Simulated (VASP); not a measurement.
# CS2 (Cmce) in VASP: a series of runs, part 2 of 2

VASP 6.6.1. Earlier steps stand in the parts before.

**3. Relaxation of cell and atoms, PBEsol+D3(BJ)**

Contents of INCAR:

```
PREC = Accurate
ENCUT = 600
EDIFF = 1E-7
ISMEAR = -1
SIGMA = 0.05
LREAL = False
LASPH = True
NELM = 60
ALGO = Normal
ISIF = 3
LWAVE = False
LCHARG = False
GGA = PS
IVDW = 12
IBRION = 2
NSW = 60
EDIFFG = -0.01
```

Contents of KPOINTS:

```
regular mesh
0
Gamma
  6 6 3
```

Contents of POSCAR:

```
CS2
1.0
    3.6457880000     -2.9943140000      0.0000000000
    3.6457880000      2.9943140000      0.0000000000
    0.0000000000      0.0000000000      9.8512570000
S C
4 2
Direct
    0.1815210000      0.8184790000      0.8868670000
    0.3184790000      0.6815210000      0.3868670000
    0.6815210000      0.3184790000      0.6131330000
    0.8184790000      0.1815210000      0.1131330000
    0.5000000000      0.5000000000      0.5000000000
    0.0000000000      0.0000000000      0.0000000000
```

Potentials or basis: VASP PAW PBE potentials, release 64 (S, C).

Command:

```bash
cat potpaw_PBE.64/S/POTCAR potpaw_PBE.64/C/POTCAR > POTCAR
mpirun -np 1 vasp_std > vasp.out
```

OUTCAR:

```text
PREC = Accurate
   ENCUT = 600
   EDIFF = 1E-7
   ISMEAR = -1
   LREAL = False
   LASPH = True
   NELM = 60
   ISIF = 3
   GGA = PS
   IVDW = 12
   IBRION = 2
   NSW = 60
   EDIFFG = -0.01
 IVDW          = 12

 ion  position               nearest neighbor table
   1  0.182  0.818  0.887-   6 1.56
   2  0.318  0.682  0.387-   5 1.56
   3  0.682  0.318  0.613-   5 1.56
   4  0.818  0.182  0.113-   6 1.56
   5  0.500  0.500  0.500-   2 1.56   3 1.56
   6  0.000  0.000  0.000-   1 1.56   4 1.56

  LATTYP: Found a base centered orthorhombic cell.
 ALAT       =     5.9886280000
 B/A-ratio  =     1.2175703684
 C/A-ratio  =     1.6449939786

  Lattice vectors:

 A1 = (  -3.6457880000,  -2.9943140000,   0.0000000000)
 A2 = (   3.6457880000,  -2.9943140000,   0.0000000000)
 A3 = (   0.0000000000,   0.0000000000,   9.8512570000)

[... 871 lines left out ...]
     19       2.2130      0.00000
     20       2.3512      0.00000

 [... further k-points ...]

[... ionic steps 4 to 36 ...]

--------------------------------------- Ionic step       37  -------------------------------------------

 number of electron      31.9999998 magnetization

------------------------ aborting loop because EDIFF is reached ----------------------------------------
[... 83 lines left out ...]
--------------------------------------- Ionic step       39  -------------------------------------------

 number of electron      31.9999998 magnetization

 Free energy of the ion-electron system (eV)
  ---------------------------------------------------
  ext. energy  EPLUGINS =         0.00000000
  ---------------------------------------------------
  free energy    TOTEN  =       -34.60271014 eV

  energy without entropy =      -34.60271014  energy(sigma->0) =      -34.60271014

 E-fermi :   1.8269     XC(G=0):  -8.4224

 val. band max:        0.7568649556   @ k =   0.5000   0.5000   0.0000
 cond. band min:       3.2371851063   @ k =   0.5000   0.5000   0.0000
 fundamental gap:      2.4803201507
 Fermi energy:         1.8269126781

 k-point     1 :       0.0000    0.0000    0.0000
  band No.  band energies     occupation
      1     -14.7392      2.00000
      2     -14.5216      2.00000
      3     -12.4795      2.00000
      4     -12.0890      2.00000
      5      -6.2249      2.00000
      6      -5.2510      2.00000
[... 580 lines left out ...]
  FREE ENERGIE OF THE ION-ELECTRON SYSTEM (eV)
  ---------------------------------------------------
  free  energy   TOTEN  =       -35.4995830647 eV

  energy  without entropy=      -35.4995830646  energy(sigma->0) =      -35.49958306

 reached required accuracy - stopping structural energy minimisation
```

Run time: 30 min. Hardware: 1 thread of Intel Xeon Platinum 8488C (Sapphire Rapids), shared host; peak memory 0.44 GiB.

What came out:

| Quantity | Value |
| --- | --- |
| Free energy | -35.4996 eV |
| Relaxed volume | 22.60 Å³/atom |
| Relaxed cell | a = 3.934 Å, b = 3.934 Å, c = 8.820 Å, α = 90.00°, β = 90.00°, γ = 83.42° |
| Space group after relaxing (to 0.1 Å) | Cmce (No. 64) |
| Energy gained by relaxing | 57.5 meV/atom |
| Ionic steps | 39 |
| Pressure after relaxing | 0.0 GPa |
| Largest force after relaxing | 0.004 eV/Å |
| Band gap on the k mesh | 2.48 eV |
| Dispersion energy per atom | -0.149 eV |

Forces on the atoms (eV/Å):
```
S    0.000 -0.004  0.002
S    0.000  0.004  0.002
S    0.000 -0.004 -0.002
S    0.000  0.004 -0.002
C    0.000  0.000  0.000
C    0.000  0.000  0.000
```

The path:
| step | energy change (eV) | largest force (eV/Å) | pressure (GPa) | volume (Å³) |
| --- | --- | --- | --- | --- |
| 1 | 0.0000 | 0.1286 | -0.89 | 215.09 |
| 2 | 0.0165 | 1.1136 | 1.02 | 208.92 |
| 3 | -0.0070 | 0.2952 | -0.25 | 212.87 |
| 4 | -0.0281 | 0.2984 | -0.25 | 208.15 |
| 5 | -0.0928 | 0.3341 | -0.22 | 194.39 |
| 6 | -0.2201 | 0.5064 | 0.16 | 168.63 |
| 7 | -0.2493 | 1.2534 | 4.31 | 123.81 |
| 8 | -0.2952 | 1.0217 | 1.89 | 144.10 |
| 9 | -0.2988 | 1.1141 | 2.53 | 137.21 |
| 10 | -0.3061 | 1.0184 | 2.37 | 136.45 |
| 11 | -0.3227 | 0.7381 | 1.88 | 134.19 |
| 12 | -0.3324 | 0.2086 | 0.96 | 129.74 |
| 13 | -0.3329 | 0.2978 | 1.11 | 130.50 |
| 14 | -0.3346 | 0.2776 | 1.01 | 131.01 |
| 15 | -0.3386 | 0.2187 | 0.74 | 132.54 |
| 16 | -0.3426 | 0.1038 | 0.24 | 135.65 |
| 17 | -0.3428 | 0.0724 | 0.10 | 136.52 |
| 18 | -0.3428 | 0.0682 | 0.09 | 136.64 |
| 19 | -0.3429 | 0.0473 | 0.04 | 136.49 |
| 20 | -0.3431 | 0.0220 | -0.07 | 136.10 |
| 21 | -0.3432 | 0.0187 | -0.04 | 135.91 |
| 22 | -0.3435 | 0.0181 | 0.04 | 135.36 |
| 23 | -0.3434 | 0.0447 | 0.20 | 134.25 |
| 24 | -0.3436 | 0.0288 | 0.11 | 134.84 |
| 25 | -0.3437 | 0.0185 | 0.02 | 134.72 |
| 26 | -0.3437 | 0.0373 | -0.02 | 134.66 |
| 27 | -0.3438 | 0.0312 | 0.00 | 134.57 |
| 28 | -0.3440 | 0.0146 | 0.06 | 134.31 |
| 29 | -0.3440 | 0.0076 | 0.09 | 134.19 |
| 30 | -0.3441 | 0.0128 | 0.07 | 134.28 |
| 31 | -0.3443 | 0.0290 | 0.02 | 134.52 |
| 32 | -0.3445 | 0.0616 | -0.09 | 135.01 |
| 33 | -0.3445 | 0.0564 | -0.08 | 135.04 |
| 34 | -0.3446 | 0.0414 | -0.04 | 135.12 |
| 35 | -0.3447 | 0.0118 | 0.02 | 135.29 |
| 36 | -0.3446 | 0.0491 | 0.15 | 135.62 |
| 37 | -0.3447 | 0.0077 | 0.06 | 135.39 |
| 38 | -0.3447 | 0.0066 | 0.05 | 135.44 |
| 39 | -0.3448 | 0.0042 | 0.04 | 135.58 |

Final structure:
```
CELL_PARAMETERS angstrom
2.93656 -2.61742 0.00000
2.93656 2.61742 0.00000
0.00000 0.00000 8.81988
ATOMIC_POSITIONS crystal
S 0.20353 0.79647 0.87177
S 0.29647 0.70353 0.37177
S 0.70353 0.29647 0.62823
S 0.79647 0.20353 0.12823
C 0.50000 0.50000 0.50000
C 0.00000 0.00000 0.00000
```

Caveat: the volume moved by over 15 % at a fixed basis, so the end points are rough; the PAW data sets were made with another functional, which shifts forces and pressure a little. A k mesh can miss the band edges.

**4. Single point, PBE**

Contents of INCAR:

```
SYSTEM = CS2
ALGO = Normal ; EDIFF = 1E-6
ENCUT = 1300 ; GGA = PE
GGA_COMPAT = .FALSE. ; ISIF = 2
ISMEAR = -1 ; LASPH = .TRUE.
LCHARG = .FALSE. ; LREAL = .FALSE.
LWAVE = .FALSE. ; NBANDS = 25
NELM = 120 ; PREC = Accurate
SIGMA = 0.05
```

Contents of KPOINTS:

```
k-points
0
G
  6 6 3
  0 0 0
```

POSCAR is that of step 3.

Potentials or basis: VASP PAW PBE potentials, release 64 (S, C_h).

Command:

```bash
cat potpaw_PBE.64/S/POTCAR potpaw_PBE.64/C_h/POTCAR > POTCAR
mpirun -np 1 vasp_std > vasp.out
```

OUTCAR:

```text
SYSTEM = CS2
   EDIFF = 1E-6
   ENCUT = 1300
   GGA = PE
   ISIF = 2
   ISMEAR = -1
   LASPH = .TRUE.
   LREAL = .FALSE.
   NELM = 120
   PREC = Accurate

 ion  position               nearest neighbor table
   1  0.182  0.818  0.887-   6 1.56
   2  0.318  0.682  0.387-   5 1.56
   3  0.682  0.318  0.613-   5 1.56
   4  0.818  0.182  0.113-   6 1.56
   5  0.500  0.500  0.500-   2 1.56   3 1.56
   6  0.000  0.000  0.000-   1 1.56   4 1.56

  LATTYP: Found a base centered orthorhombic cell.
 ALAT       =     5.9886280000
 B/A-ratio  =     1.2175703684
 C/A-ratio  =     1.6449939786

  Lattice vectors:

 A1 = (  -3.6457880000,  -2.9943140000,   0.0000000000)
 A2 = (   3.6457880000,  -2.9943140000,   0.0000000000)
 A3 = (   0.0000000000,   0.0000000000,   9.8512570000)

Analysis of symmetry for initial positions (statically):
=====================================================================
 Subroutine PRICEL returns:
 Original cell was already a primitive cell.

 Routine SETGRP: Setting up the symmetry group for a
 base centered orthorhombic supercell.

 Subroutine GETGRP returns: Found  8 space group operations
 (whereof  4 operations were pure point group operations)
 out of a pool of  8 trial point group operations.

The static configuration has the point symmetry C_2h.
 The point group associated with its full space group is D_2h.

Analysis of symmetry for dynamics (positions and initial velocities):
=====================================================================
 Subroutine PRICEL returns:
 Original cell was already a primitive cell.

 Routine SETGRP: Setting up the symmetry group for a
 base centered orthorhombic supercell.

[... 129 lines left out ...]
   EFERMI_NEDOS =   21; number of points for ismear=-14 and -15
   IALGO  =     38    algorithm
   IMIX   =      4    mixing-type and parameters
     AMIX     =   0.40;   BMIX     =  1.00
     AMIX_MAG =   1.60;   BMIX_MAG =  1.00
  volume/ion in A,a.u.               =      35.85       241.91
  Fermi-wavevector in a.u.,A,eV,Ry     =   0.867470  1.639281 10.238452  0.752505
  Thomas-Fermi vector in A             =   1.986009
   LORBIT       =      0    0 simple, 1 ext, 2 COOP (PROOUT), +10 PAW based schemes
   GGA     = PE    functional components
   LHFCALC =     F    Hartree Fock is set to
   AEXX    =    0.0000 exact exchange contribution
   IVDW    =     0    specifies the selected vdW correction
   LEPSILON=     F    determine dielectric tensor
   LRPA    =     F    only Hartree local field effects (RPA)
 non-spin polarized calculation
  energy-cutoff  :     1300.00
  volume of cell :      215.09
 maximum number of plane-waves:     22931
   NGX = 27   NGY = 27   NGZ = 57

 number of electron      32.0000000 magnetization

 Free energy of the ion-electron system (eV)
  ---------------------------------------------------
  ext. energy  EPLUGINS =         0.00000000
  ---------------------------------------------------
  free energy    TOTEN  =       -33.40828491 eV

  energy without entropy =      -33.40828491  energy(sigma->0) =      -33.40828491

 E-fermi :  -1.0038     XC(G=0):  -6.2285

 val. band max:       -2.1027855369   @ k =   0.5000   0.5000   0.0000
 cond. band min:       1.3299287958   @ k =   0.5000   0.5000   0.0000
 fundamental gap:      3.4327143327
 Fermi energy:        -1.0038017674

 k-point     1 :       0.0000    0.0000    0.0000
  band No.  band energies     occupation
      1     -16.9617      2.00000
      2     -16.9230      2.00000
      3     -14.7827      2.00000
      4     -14.7146      2.00000
      5      -8.3981      2.00000
      6      -8.1575      2.00000
[... 661 lines left out ...]
     24       5.8488      0.00000
     25       6.2398      0.00000

 [... further k-points ...]

------------------------ aborting loop because EDIFF is reached ----------------------------------------

  FORCE on cell =-STRESS in cart. coord.  units (eV):
  Direction    XX          YY          ZZ          XY          YZ          ZX
  --------------------------------------------------------------------------------------
  -------------------------------------------------------------------------------------
  Total        0.0387968     -0.0287204     -0.0293083      0.0000000     -0.0000000      0.0000000
  in kB        0.2889988     -0.2139395     -0.2183186      0.0000000     -0.0000000      0.0000000
  external PRESSURE =      -0.0477531 kB  Pullay stress =       0.0000000 kB

 VOLUME and BASIS-vectors are now :
 -----------------------------------------------------------------------------
  energy-cutoff  :     1300.00
  volume of cell :      215.09
      direct lattice vectors                 reciprocal lattice vectors
     3.645788000 -2.994314000  0.000000000     0.137144562 -0.166983155  0.000000000
     3.645788000  2.994314000  0.000000000     0.137144562  0.166983155  0.000000000
     0.000000000  0.000000000  9.851257000     0.000000000  0.000000000  0.101509889

 POSITION                                       TOTAL-FORCE (eV/Angst)
 -----------------------------------------------------------------------------------
      3.64579      1.90725      8.73675        -0.000000      0.016584      0.014856
      3.64579      1.08706      3.81113        -0.000000     -0.016584      0.014856
      3.64579     -1.08706      6.04013        -0.000000      0.016584     -0.014856
      3.64579     -1.90725      1.11450        -0.000000     -0.016584     -0.014856
      3.64579      0.00000      4.92563         0.000000      0.000000      0.000000
      0.00000      0.00000      0.00000        -0.000000      0.000000      0.000000
 -----------------------------------------------------------------------------------
    total drift:                               -0.000000     -0.000000     -0.000000

  FREE ENERGIE OF THE ION-ELECTRON SYSTEM (eV)
  ---------------------------------------------------
  free  energy   TOTEN  =       -33.4082849131 eV

  energy  without entropy=      -33.4082849130  energy(sigma->0) =      -33.40828491
```

stdout:

```text
POSCAR found type information on POSCAR S C
 POSCAR found :  2 types and       6 ions
 scaLAPACK will be used
 LDA part: xc-table for (Slater+PW92), standard interpolation
 POSCAR, INCAR and KPOINTS ok, starting setup
 FFT: planning ... GRIDC
 FFT: planning ... GRID_SOFT
 FFT: planning ... GRID
 WAVECAR not read
 entering main loop
```

It took 11 min on 1 thread of Intel Xeon Platinum 8259CL at 2.50GHz (Skylake/Cascade Lake), shared host; peak memory 0.96 GiB.

Results:

```
Free energy            : -33.4083 eV
Pressure               : 0.0 GPa
Largest force          : 0.022 eV/Å
Band gap on the k mesh : 3.43 eV
```

Forces on the atoms (eV/Å):
```
S    0.000  0.017  0.015
S    0.000 -0.017  0.015
S    0.000  0.017 -0.015
S    0.000 -0.017 -0.015
C    0.000  0.000  0.000
C    0.000  0.000  0.000
```

Caveat: this functional lacks dispersion, which holds the molecules together, so the pressure and a relaxed volume are unreliable. A k mesh can miss the band edges.

**5. The runs side by side**

| task | level | potentials or basis | cell | cutoff (eV) | gap on the mesh (eV) | pressure (GPa) | relaxed volume (Å³/atom) | largest force (eV/Å) |
| --- | --- | --- | --- | --- | --- | --- | --- | --- |
| relaxation of cell and atoms | PBEsol | VASP PAW PBE potentials, release 64 (S, C) | relaxed | 600 | 2.92 | 0.0 | 26.57 | 0.01 |
| relaxation of cell and atoms | PBEsol+D3(BJ) | VASP PAW PBE potentials, release 64 (S, C) | relaxed | 600 | 2.48 | 0.0 | 22.60 | - |
| single point | PBE | VASP PAW PBE potentials, release 64 (S, C_h) | as given | 1300 | 3.43 | 0.0 | - | 0.02 |

Alike in all rows: no spin polarisation; k mesh 6 × 6 × 3; smearing fermi-dirac 0.05 eV.

Caveats: the volume moved by over 15 % at a fixed basis, so the end points are rough (at least some runs); this functional lacks dispersion, which holds the molecules together, so the pressure and a relaxed volume are unreliable (at least some runs); the PAW data sets were made with another functional, which shifts forces and pressure a little (at least some runs).

Absolute energies hang on the potentials; compare differences alone.
